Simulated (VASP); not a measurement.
# NiSb (P6_3/mmc) in VASP: further runs

The runs below take NiSb through single point, with PBE.

Everything below comes from runs of VASP 6.6.1. Logs are shortened: lines on timing, memory, paths and dates and some standing lists are left out, and cuts for length are marked.

## 1. The cell of the first run

The structure is hexagonal, space group P6_3/mmc (No. 194). Conventional cell: a = 3.820 Å, b = 3.820 Å, c = 4.980 Å, α = 90.00°, β = 90.00°, γ = 120.00°. Ni (site symmetry -3m) has 2 Ni at 2.49 Å and 6 Sb at 2.53 Å within 3.3 Å. Sb (site symmetry -6m2) has 6 Ni at 2.53 Å and 6 Sb at 3.33 Å within 3.4 Å.

## 2. Single point, PBE, collinear spin, ferromagnetic start (15.74 Å³/atom)

Contents of INCAR:

```
PREC = Accurate ; ENCUT = 520
EDIFF = 1E-6 ; ISMEAR = -1
SIGMA = 0.05 ; LREAL = F
LASPH = T ; NELM = 150
ALGO = Normal ; ISIF = 2
LWAVE = F ; LCHARG = T
ISPIN = 2 ; MAGMOM = 1.5 1.5 0 0
LORBIT = 11 ; LMAXMIX = 4
GGA = PE ; LELF = T
LVHAR = T ; NBANDS = 27
```

Contents of KPOINTS:

```
Automatic mesh
0
Gamma
  10 10 7
```

Contents of POSCAR:

```
NiSb
1.0
    3.8203289094      0.0000000000      0.0000000000
   -1.9101644547      3.3085018864      0.0000000000
    0.0000000000      0.0000000000      4.9796547902
Ni Sb
2 2
Direct
    0.0000000000      0.0000000000      0.0000000000
    0.0000000000      0.0000000000      0.5000000000
    0.3333333333      0.6666666667      0.2500000000
    0.6666666667      0.3333333333      0.7500000000
```

Potentials or basis: VASP PAW PBE potentials, release 64 (Ni, Sb).

Run with:

```console
> cat potpaw_PBE.64/Ni/POTCAR potpaw_PBE.64/Sb/POTCAR > POTCAR
> mpirun -np 1 vasp_std > vasp.out
```

OUTCAR:

```text
PREC = Accurate
   ENCUT = 520
   EDIFF = 1E-6
   ISMEAR = -1
   LREAL = F
   LASPH = T
   NELM = 150
   ISIF = 2
   ISPIN = 2
   LORBIT = 11
   GGA = PE

 ion  position               nearest neighbor table
   1  0.000  0.000  0.000-   2 2.49   2 2.49   4 2.53   3 2.53   4 2.53   3 2.53   4 2.53   3 2.53

   2  0.000  0.000  0.500-   1 2.49   1 2.49   4 2.53   3 2.53   4 2.53   3 2.53   4 2.53   3 2.53

   3  0.333  0.667  0.250-   1 2.53   2 2.53   1 2.53   2 2.53   1 2.53   2 2.53   4 3.33   4 3.33
                             4 3.33   4 3.33   4 3.33   4 3.33
   4  0.667  0.333  0.750-   1 2.53   2 2.53   1 2.53   2 2.53   1 2.53   2 2.53   3 3.33   3 3.33
                             3 3.33   3 3.33   3 3.33   3 3.33

  LATTYP: Found a hexagonal cell.
 ALAT       =     3.8203289094
 C/A-ratio  =     1.3034623218

  Lattice vectors:

 A1 = (   3.8203289094,   0.0000000000,   0.0000000000)
 A2 = (  -1.9101644547,   3.3085018864,   0.0000000000)
 A3 = (   0.0000000000,   0.0000000000,   4.9796547902)

Analysis of symmetry for initial positions (statically):
=====================================================================
 Subroutine PRICEL returns:
 Original cell was already a primitive cell.

 Routine SETGRP: Setting up the symmetry group for a
 hexagonal supercell.

 Subroutine GETGRP returns: Found 24 space group operations
 (whereof 12 operations were pure point group operations)
 out of a pool of 24 trial point group operations.

The static configuration has the point symmetry D_3d.
 The point group associated with its full space group is D_6h.

Analysis of symmetry for dynamics (positions and initial velocities):
=====================================================================
 Subroutine PRICEL returns:
 Original cell was already a primitive cell.

 Routine SETGRP: Setting up the symmetry group for a
 hexagonal supercell.

 Subroutine GETGRP returns: Found 24 space group operations
 (whereof 12 operations were pure point group operations)
 out of a pool of 24 trial point group operations.

The dynamic configuration has the point symmetry D_3d.
 The point group associated with its full space group is D_6h.

Analysis of structural, dynamic, and magnetic symmetry:
=====================================================================
 Subroutine PRICEL returns:
 Original cell was already a primitive cell.

 Routine SETGRP: Setting up the symmetry group for a
 hexagonal supercell.

 Subroutine GETGRP returns: Found 24 space group operations
 (whereof 12 operations were pure point group operations)
 out of a pool of 24 trial point group operations.

The overall configuration has the point symmetry D_3d.
 The point group associated with its full space group is D_6h.

 Subroutine INISYM returns: Found 24 space group operations
 (whereof 12 operations are pure point group operations),
 and found     1 'primitive' translations

----------------------------------------------------------------------------------------

                                     Primitive cell

  volume of cell :      62.9407

  direct lattice vectors                    reciprocal lattice vectors
     3.820328909  0.000000000  0.000000000     0.261757567  0.151125802  0.000000000
    -1.910164455  3.308501886  0.000000000     0.000000000  0.302251603  0.000000000
     0.000000000  0.000000000  4.979654790     0.000000000  0.000000000  0.200817133

  length of vectors
     3.820328909  3.820328909  4.979654790     0.302251603  0.302251603  0.200817133

  position of ions in fractional coordinates (direct lattice)
     0.000000000  0.000000000  0.000000000
     0.000000000  0.000000000  0.500000000
     0.333333333  0.666666667  0.250000000
     0.666666667  0.333333333  0.750000000

  ion indices of the primitive-cell ions
   primitive index   ion index
                 1           1
                 2           2
                 3           3
                 4           4

----------------------------------------------------------------------------------------

 KPOINTS: Automatic mesh

Automatic generation of k-mesh.
 Grid dimensions read from file:
 generate k-points for:   10   10    7

 Generating k-lattice:

  Cartesian coordinates                     Fractional coordinates (reciprocal lattice)
     0.026175757  0.015112580  0.000000000     0.100000000 -0.000000000  0.000000000
     0.000000000  0.030225160  0.000000000     0.000000000  0.100000000  0.000000000
     0.000000000  0.000000000  0.028688162     0.000000000  0.000000000  0.142857143

  Length of vectors
     0.030225160  0.030225160  0.028688162

  Shift w.r.t. Gamma in fractional coordinates (k-lattice)
     0.000000000  0.000000000  0.000000000

 Subroutine IBZKPT returns following result:
 ===========================================

 Found     56 irreducible k-points:

 Following reciprocal coordinates:
            Coordinates               Weight
  0.000000  0.000000  0.000000      1.000000
  0.100000  0.000000  0.000000      6.000000
  0.200000  0.000000  0.000000      6.000000
  0.300000  0.000000  0.000000      6.000000
  0.400000  0.000000  0.000000      6.000000
  0.500000  0.000000  0.000000      3.000000
[... 16 lines left out ...]
  0.300000  0.100000  0.142857     24.000000
  0.400000  0.100000  0.142857     24.000000
 [... further k-points ...]
   k-points           NKPTS =     56   k-points in BZ     NKDIM =     56   number of bands    NBANDS=     27
   number of dos      NEDOS =    301   number of ions     NIONS =      4
   total plane-waves  NPLWV =  31360
   dimension x,y,z NGX =    28 NGY =   28 NGZ =   40
   dimension x,y,z NGXF=    56 NGYF=   56 NGZF=   80
   ions per type =               2   2
   NGX,Y,Z   is equivalent  to a cutoff of  12.18, 12.18, 13.35 a.u.
   NGXF,Y,Z  is equivalent  to a cutoff of  24.37, 24.37, 26.71 a.u.
 SYSTEM =  unknown system
   PREC   = accura    normal or accurate (medium, high low for compatibility)
   ISTART =      0    job   : 0-new  1-cont  2-samecut
   ICHARG =      2    charge: 1-file 2-atom 10-const
   ISPIN  =      2    spin polarized calculation?
   LNONCOLLINEAR =      F non collinear calculations
   LSORBIT =      F    spin-orbit coupling
   LASPH  =      T    aspherical Exc in radial PAW
   ENCUT  =  520.0 eV  38.22 Ry    6.18 a.u.   7.10  7.10  9.26*2*pi/ulx,y,z
   NELM   =    150;   NELMIN=  2; NELMDL= -5     # of ELM steps
   EDIFF  = 0.1E-05   stopping-criterion for ELM
   LREAL  =      F    real-space projection
   EDIFFG = 0.1E-04   stopping-criterion for IOM
   NSW    =      0    number of steps for IOM
   IBRION =     -1    ionic relax: 0-MD 1-quasi-New 2-CG
   NFREE  =      0    steps in history (QN), initial steepest desc. (CG)
   ISIF   =      2    stress and relaxation
   ISYM   =      2    0-nonsym 1-usesym 2-fastsym
   POTIM  = 0.5000    time-step for ionic-motion
   TEBEG  =    0.0;   TEEND  =   0.0 temperature during run
   PSTRESS=    0.0 pullay stress
   NELECT =      30.0000    total number of electrons
   NUPDOWN=      -1.0000    fix difference up-down
   EMIN   =  10.00;   EMAX   =-10.00  energy-range for DOS
   EFERMI =   0.00;   METHOD = LEGACY
   ISMEAR =    -1;   SIGMA  =   0.05  broadening in eV -4-tet -1-fermi 0-gaus
   EFERMI_NEDOS =   21; number of points for ismear=-14 and -15
   IALGO  =     38    algorithm
   IMIX   =      4    mixing-type and parameters
     AMIX     =   0.40;   BMIX     =  1.00
     AMIX_MAG =   1.60;   BMIX_MAG =  1.00
  volume/ion in A,a.u.               =      15.74       106.19
  Fermi-wavevector in a.u.,A,eV,Ry     =   1.278806  2.416594 22.250229  1.635346
  Thomas-Fermi vector in A             =   2.411328
   LORBIT       =     11    0 simple, 1 ext, 2 COOP (PROOUT), +10 PAW based schemes
   GGA     = PE    functional components
   LHFCALC =     F    Hartree Fock is set to
   AEXX    =    0.0000 exact exchange contribution
   IVDW    =     0    specifies the selected vdW correction
   LEPSILON=     F    determine dielectric tensor
   LRPA    =     F    only Hartree local field effects (RPA)
 spin polarized calculation
  energy-cutoff  :      520.00
  volume of cell :       62.94
 maximum number of plane-waves:      1711
   NGX = 15   NGY = 15   NGZ = 19

 number of electron      29.9999967 magnetization      -0.0022089

 number of electron      29.9999967 magnetization       0.0003475

 Free energy of the ion-electron system (eV)
  ---------------------------------------------------
  ext. energy  EPLUGINS =         0.00000000
  ---------------------------------------------------
  free energy    TOTEN  =       -19.95838466 eV

  energy without entropy =      -19.94321411  energy(sigma->0) =      -19.95079938

 E-fermi :  11.3973     XC(G=0): -11.9535

 val. band max:       11.3621715867   @ k =   0.1000   0.0000   0.1429
 cond. band min:      11.4092279743   @ k =   0.4000   0.0000   0.0000
 fundamental gap:      0.0470563876
 Fermi energy:        11.3973237433

 spin component 1

 k-point     1 :       0.0000    0.0000    0.0000
  band No.  band energies     occupation
      1      -2.3685      1.00000
      2       2.7738      1.00000
      3       4.5261      1.00000
      4       6.9728      1.00000
      5       6.9728      1.00000
      6       7.7631      1.00000
[... 19 lines left out ...]
     26      21.3153      0.00000
     27      21.3153      0.00000

 k-point     2 :       0.1000    0.0000    0.0000
  band No.  band energies     occupation
      1      -2.2316      1.00000
      2       2.7616      1.00000
      3       4.6787      1.00000
      4       6.9418      1.00000
      5       7.0044      1.00000
      6       7.7196      1.00000
[... 652 lines left out ...]
 k-point    24 :       0.4000    0.1000    0.1429
  band No.  band energies     occupation
      1       0.3113      1.00000
      2       1.4752      1.00000
      3       4.7844      1.00000
      4       6.4842      1.00000
      5       7.0352      1.00000
      6       7.4513      1.00000
[... 19 lines left out ...]
     26      24.5968      0.00000
     27      25.1754      0.00000

 [... further k-points ...]

 spin component 2

 k-point     1 :       0.0000    0.0000    0.0000
  band No.  band energies     occupation
      1      -2.3683      1.00000
      2       2.7739      1.00000
      3       4.5263      1.00000
      4       6.9728      1.00000
      5       6.9728      1.00000
      6       7.7631      1.00000
[... 19 lines left out ...]
     26      21.3155      0.00000
     27      21.3155      0.00000

 k-point     2 :       0.1000    0.0000    0.0000
  band No.  band energies     occupation
      1      -2.2314      1.00000
      2       2.7618      1.00000
      3       4.6789      1.00000
      4       6.9418      1.00000
      5       7.0044      1.00000
      6       7.7195      1.00000
[... 652 lines left out ...]
 k-point    24 :       0.4000    0.1000    0.1429
  band No.  band energies     occupation
      1       0.3115      1.00000
      2       1.4753      1.00000
      3       4.7846      1.00000
      4       6.4843      1.00000
      5       7.0353      1.00000
      6       7.4512      1.00000
[... 19 lines left out ...]
     26      24.5971      0.00000
     27      25.1800      0.00000

 [... further k-points ...]

------------------------ aborting loop because EDIFF is reached ----------------------------------------

  FORCE on cell =-STRESS in cart. coord.  units (eV):
  Direction    XX          YY          ZZ          XY          YZ          ZX
  --------------------------------------------------------------------------------------
  -------------------------------------------------------------------------------------
  Total        6.7316848      6.7316848      6.4371349      0.0000000      0.0000000      0.0000000
  in kB      171.3574436    171.3574436    163.8595715      0.0000000      0.0000000      0.0000000
  external PRESSURE =     168.8581529 kB  Pullay stress =       0.0000000 kB

 VOLUME and BASIS-vectors are now :
 -----------------------------------------------------------------------------
  energy-cutoff  :      520.00
  volume of cell :       62.94
      direct lattice vectors                 reciprocal lattice vectors
     3.820328909  0.000000000  0.000000000     0.261757567  0.151125802  0.000000000
    -1.910164455  3.308501886  0.000000000     0.000000000  0.302251603  0.000000000
     0.000000000  0.000000000  4.979654790     0.000000000  0.000000000  0.200817133

 POSITION                                       TOTAL-FORCE (eV/Angst)
 -----------------------------------------------------------------------------------
      0.00000      0.00000      0.00000         0.000000      0.000000      0.000000
      0.00000      0.00000      2.48983         0.000000      0.000000      0.000000
     -0.00000      2.20567      1.24491        -0.000000      0.000000      0.000000
      1.91016      1.10283      3.73474         0.000000     -0.000000      0.000000
 -----------------------------------------------------------------------------------
    total drift:                               -0.000000      0.000000     -0.000000

  FREE ENERGIE OF THE ION-ELECTRON SYSTEM (eV)
  ---------------------------------------------------
  free  energy   TOTEN  =       -19.9583846624 eV

  energy  without entropy=      -19.9432141062  energy(sigma->0) =      -19.95079938

 total charge

# of ion       s       p       d       tot
------------------------------------------
    1        0.483   0.572   8.517   9.572
    2        0.483   0.572   8.517   9.572
    3        1.119   1.281   0.094   2.495
    4        1.119   1.281   0.094   2.495
--------------------------------------------------
tot          3.205   3.706  17.222  24.132

 magnetization (x)

# of ion       s       p       d       tot
------------------------------------------
    1       -0.000   0.000  -0.000  -0.000
    2       -0.000   0.000  -0.000  -0.000
    3       -0.000   0.000   0.000   0.000
    4       -0.000   0.000   0.000   0.000
--------------------------------------------------
tot         -0.000   0.000  -0.000  -0.000
```

Run time: 70 s. Hardware: 1 thread of Intel Xeon 8481C, shared host; peak memory 0.29 GiB.

What came out:

```yaml
Free_energy: -19.9584 eV
Pressure: 16.9 GPa
Band_gap_on_the_k_mesh: zero (filled and empty bands overlap)
Net_moment: 0.00 μB per cell
Valence_electrons_inside_the_program's_atomic_spheres: Ni 9.57; Sb 2.50
```

Stress tensor (GPa, compression positive):
```
17.14  0.00  0.00
 0.00 17.14  0.00
 0.00  0.00 16.39
```

Caveat: the cell stands under pressure; the moments typed at the start vanished in this run; spin-orbit coupling is left out, which moves the levels of the heavy elements.

## 3. Single point, PBE, collinear spin, ferromagnetic start (16.42 Å³/atom)

This run uses another cell than the first one, of 16.42 Å³/atom.

Contents of INCAR:

```
SYSTEM = NiSb
  PREC = Accurate
  ENCUT = 520
  EDIFF = 1E-6
  ISMEAR = -1
  SIGMA = 0.05
  LREAL = .FALSE.
  LASPH = .TRUE.
  NELM = 150
  ALGO = Normal
  ISIF = 2
  LWAVE = .FALSE.
  LCHARG = .FALSE.
  ISPIN = 2
  MAGMOM = 1.5 1.5 0 0
  LORBIT = 11
  LMAXMIX = 4
  GGA = PE
  NBANDS = 27
```

Contents of KPOINTS:

```
Automatic mesh
0
G
  10 10 7
  0 0 0
```

Contents of POSCAR:

```
NiSb
1.0
    3.8749124112      0.0000000000      0.0000000000
   -1.9374562056      3.3557725856      0.0000000000
    0.0000000000      0.0000000000      5.0508023282
Ni Sb
2 2
Direct
    0.0000000000      0.0000000000      0.0000000000
    0.0000000000      0.0000000000      0.5000000000
    0.3333333333      0.6666666667      0.2500000000
    0.6666666667      0.3333333333      0.7500000000
```

Potentials or basis: VASP PAW PBE potentials, release 64 (Ni, Sb).

Run with:

```console
> cat potpaw_PBE.64/Ni/POTCAR potpaw_PBE.64/Sb/POTCAR > POTCAR
> mpirun -np 1 vasp_std > vasp.out
```

Run time: 80 s. Hardware: 1 thread of Intel Xeon 8481C, shared host; peak memory 0.31 GiB.

The run converged. Its results:

* Free energy: -20.1807 eV
* Pressure: 9.6 GPa
* Band gap on the k mesh: zero (filled and empty bands overlap)
* Net moment: 0.00 μB per cell
* Valence electrons inside the program's atomic spheres: Ni 9.48; Sb 2.46

Stress tensor (GPa, compression positive):
```
9.75 0.00 0.00
0.00 9.75 0.00
0.00 0.00 9.28
```

Levels at points of the mesh, in eV from the Fermi level:
Spin up:
| k point | band 13 | band 14 | band 15 | band 16 | band 17 | band 18 |
| --- | --- | --- | --- | --- | --- | --- |
| (0.00, 0.00, 0.00) | -0.05 | 0.62 | 0.62 | 2.60 | 2.60 | 3.19 |
| (0.50, 0.00, 0.00) | -1.71 | -1.51 | -1.43 | -0.29 | 1.19 | 3.45 |
Spin down:
| k point | band 11 | band 12 | band 13 | band 14 | band 15 | band 16 | band 17 | band 18 | band 19 | band 20 |
| --- | --- | --- | --- | --- | --- | --- | --- | --- | --- | --- |
| (0.00, 0.00, 0.00) | -1.44 | -1.44 | -0.05 | 0.62 | 0.62 | 2.60 | 2.60 | 3.19 | 4.26 | 5.69 |
| (0.50, 0.00, 0.00) | -2.26 | -2.00 | -1.71 | -1.51 | -1.43 | -0.29 | 1.19 | 3.45 | 4.20 | 5.40 |

Caveat: the cell stands under pressure; the moments typed at the start vanished in this run; spin-orbit coupling is left out, which moves the levels of the heavy elements.

## 4. Single point, PBE, collinear spin, ferromagnetic start (16.42 Å³/atom)

This run uses another cell than the first one, of 16.42 Å³/atom.

Contents of INCAR:

```
PREC = Accurate ; ENCUT = 520
EDIFF = 1E-6 ; ISMEAR = -1
SIGMA = 0.05 ; LREAL = False
LASPH = True ; NELM = 150
ALGO = Normal ; ISIF = 2
LWAVE = False ; LCHARG = False
ISPIN = 2 ; MAGMOM = 1.5 1.5 0 0
LORBIT = 11 ; LMAXMIX = 4
GGA = PE ; NBANDS = 27
```

Contents of KPOINTS:

```
regular mesh
0
Gamma
  10 10 7
```

POSCAR is that of step 3.

Run with:

```console
> cat potpaw_PBE.64/Ni/POTCAR potpaw_PBE.64/Sb/POTCAR > POTCAR
> mpirun -np 1 vasp_std > vasp.out
```

Wall time 81 s (1 thread of Intel Xeon 8481C, shared host); peak memory 0.31 GiB.

It converged, with:

```
Free energy                                           : -20.1807 eV
Pressure                                              : 9.6 GPa
Band gap on the k mesh                                : zero (filled and empty bands overlap)
Net moment                                            : 0.00 μB per cell
Valence electrons inside the program's atomic spheres : Ni 9.48; Sb 2.46
```

Stress tensor (GPa, compression positive):
```
9.75 0.00 0.00
0.00 9.75 0.00
0.00 0.00 9.28
```

Levels at points of the mesh, in eV from the Fermi level:
Spin up:
```tsv
k point	band 12	band 13	band 14	band 15	band 16	band 17	band 18	band 19
(0.00, 0.00, 0.00)	-1.44	-0.05	0.62	0.62	2.60	2.60	3.19	4.26
(0.50, 0.00, 0.00)	-2.00	-1.71	-1.51	-1.43	-0.29	1.19	3.45	4.20
```
Spin down:
| k point | band 11 | band 12 | band 13 | band 14 | band 15 | band 16 | band 17 | band 18 | band 19 | band 20 |
| --- | --- | --- | --- | --- | --- | --- | --- | --- | --- | --- |
| (0.00, 0.00, 0.00) | -1.44 | -1.44 | -0.05 | 0.62 | 0.62 | 2.60 | 2.60 | 3.19 | 4.26 | 5.69 |
| (0.50, 0.00, 0.00) | -2.26 | -2.00 | -1.71 | -1.51 | -1.43 | -0.29 | 1.19 | 3.45 | 4.20 | 5.40 |

Caveat: the cell stands under pressure; the moments typed at the start vanished in this run; spin-orbit coupling is left out, which moves the levels of the heavy elements.

The gap in the log of VASP goes by the Fermi energy; the results here count the filled bands.